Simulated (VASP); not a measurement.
A run of VASP 6.6.1 is set up as follows.

File INCAR:

```
SYSTEM = InGaAs2
  ALGO = Normal
  EDIFF = 1E-6
  EDIFFG = -0.01
  ENCUT = 600
  GGA = PS
  IBRION = 2
  ISIF = 3
  ISMEAR = 0
  KPAR = 4
  LASPH = .True.
  LCHARG = .False.
  LREAL = .False.
  LWAVE = .False.
  NELM = 80
  NSW = 90
  PREC = Accurate
  SIGMA = 0.03
```

KPOINTS

```
k-points
0
Gamma
  6 6 6
  0 0 0
```

Contents of POSCAR:

```
InGaAs2
1.0
   -5.8448500000      5.8448500000      0.0000000000
   -5.8448500000      0.0000000000      5.8448500000
    0.0000000000      5.8448500000      5.8448500000
In Ga As
4 4 8
Direct
    0.0000000000      0.0000000000      0.0000000000
    0.5000000000      0.0000000000      0.0000000000
    0.0000000000      0.5000000000      0.0000000000
    0.5000000000      0.0000000000      0.5000000000
    0.0000000000      0.0000000000      0.5000000000
    0.5000000000      0.5000000000      0.0000000000
    0.0000000000      0.5000000000      0.5000000000
    0.5000000000      0.5000000000      0.5000000000
    0.8750000000      0.8750000000      0.3750000000
    0.3750000000      0.8750000000      0.3750000000
    0.8750000000      0.3750000000      0.3750000000
    0.8750000000      0.8750000000      0.8750000000
    0.3750000000      0.3750000000      0.3750000000
    0.3750000000      0.8750000000      0.8750000000
    0.8750000000      0.3750000000      0.8750000000
    0.3750000000      0.3750000000      0.8750000000
```

Potentials or basis: VASP PAW PBE potentials, release 64 (In_d, Ga_d, As).

Command:

```bash
$ cat potpaw_PBE.64/In_d/POTCAR potpaw_PBE.64/Ga_d/POTCAR potpaw_PBE.64/As/POTCAR > POTCAR
$ mpirun -np 4 vasp_std > vasp.out
```

Task: Estimate the relaxed volume.

Result: 25.43 Å³/atom.

Task: What does it give for the space group after relaxing (to 0.1 Å)?

Result: Ima2 (No. 46).

Task: Predict the relaxed cell.

Result: a = 8.319 Å, b = 8.315 Å, c = 8.315 Å, α = 60.08°, β = 59.98°, γ = 59.98°.

Forces in eV/Å, atoms in the order of the input:
```
In   0.000  0.000 -0.010
In   0.000  0.000 -0.010
In  -0.003 -0.003 -0.001
In   0.003  0.003 -0.001
Ga  -0.003 -0.003  0.000
Ga   0.003  0.003  0.000
Ga   0.000  0.000 -0.005
Ga   0.000  0.000 -0.005
As   0.008  0.003  0.005
As   0.003  0.008  0.005
As   0.002  0.002  0.006
As   0.001  0.001  0.001
As  -0.002 -0.002  0.006
As  -0.001 -0.001  0.001
As  -0.008 -0.003  0.005
As  -0.003 -0.008  0.005
```

Caveat: the PAW data sets were made with another functional, which shifts forces and pressure a little.

The PBEsol cell relaxation behind this (16 atoms in its input) took 1.8 h of wall time on 4 MPI ranks of Intel Xeon Platinum 8488C (Sapphire Rapids). The host was shared with other jobs, which can slow a run.
